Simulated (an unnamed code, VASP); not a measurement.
One calculation of SiSn5, two programs

INCAR

```
  PREC = Accurate
  ENCUT = 600
  EDIFF = 1E-7
  ISMEAR = 0
  SIGMA = 0.1
  LREAL = F
  LASPH = T
  NELM = 100
  ALGO = Fast
  ISIF = 3
  LWAVE = F
  LCHARG = F
  GGA = PE
  IBRION = 2
  NSW = 100
  EDIFFG = -0.01
```

KPOINTS

```
regular mesh
0
Gamma
  8 8 8
```

POSCAR

```
SiSn5
1.0
    0.0000000000      4.3312169300      4.3312169300
    4.3312169300      0.0000000000      4.3312169300
    4.3312169300      4.3312169300      0.0000000000
Si Sn
1 5
Direct
    0.0000000000      0.0000000000      0.0000000000
    0.2500000000      0.2500000000      0.2500000000
    0.1261565700      0.6246144800      0.6246144800
    0.6246144800      0.6246144800      0.6246144800
    0.6246144800      0.6246144800      0.1261565700
    0.6246144800      0.1261565700      0.6246144800
```

Input for the unnamed code:

```yaml
crystal:
  lattice:
    - [0.0, 4.33121693, 4.33121693]
    - [4.33121693, 0.0, 4.33121693]
    - [4.33121693, 4.33121693, 0.0]
  atoms:
    - { symbol: Si, position: [0.0, 0.0, 0.0] }
    - { symbol: Sn, position: [0.25, 0.25, 0.25] }
    - { symbol: Sn, position: [0.12615657, 0.62461448, 0.62461448] }
    - { symbol: Sn, position: [0.62461448, 0.62461448, 0.62461448] }
    - { symbol: Sn, position: [0.62461448, 0.62461448, 0.12615657] }
    - { symbol: Sn, position: [0.62461448, 0.12615657, 0.62461448] }
basis:
  ecutwfc: 420
kpoints:
  mp_grid: { grid: [8, 8, 8] }
hamiltonian:
  xc: pbe
scf:
  occupations: { method: gaussian, width: 0.1 }
output:
  forces: true
  stress: true
  eigenvalues: true
relax:
  adjacent_minimum: "off"
  f_tol: 0.01
  max_steps: 80
  cell: { stress_tol: 0.05 }
```

Change from the starting cell: species swapped into the Be5Pd type (F-43m, No. 216).

Alike in both runs: task relaxation of cell and atoms; functional PBE; k mesh 8 × 8 × 8; occupations gaussian, width 0.1 eV; no spin polarisation.

|  | VASP | unnamed code |
| --- | --- | --- |
| version | VASP 6.6.1 | unnamed code |
| potentials or method | VASP PAW PBE potentials, release 64 (Si, Sn_d) | scalar-relativistic, plane waves, PAW |
| plane-wave cutoff (eV) | 600 | 420 |
| valence electrons in the cell | 74 | 74 |

```csv
,VASP,unnamed code,unnamed code less VASP
"gap on the k mesh at the Fermi level, each at its own relaxed structure (eV)",none,none,-
relaxed volume (Å³/atom),27.92,27.98,+0.059
relaxed length of the cell vector where the two differ most in proportion (Å),6.188,6.192,+0.0044
```

A gap of «none» marks a metal or a gap that the smearing closes.

Run times:

|  | unnamed code | VASP |
| --- | --- | --- |
| wall time | 68 s | not given |
| run on | 1 thread | 1 core |
| processor | Arm Neoverse V2 | Intel Xeon 6975P-C (Granite Rapids) |
| launch command | `dft run input.yaml --threads 1 --pin off --max-ram 2560MiB --backend cpu --events-out ev --progress --plain --runs-dir out` | `mpirun -np 1 vasp_std > vasp.out` |

Each time is that of a single run on a host shared with other jobs, which can slow it. The unnamed code's time covers its whole relaxation, of 4 steps. The unnamed code was a development build. These times show the scale of the cost.
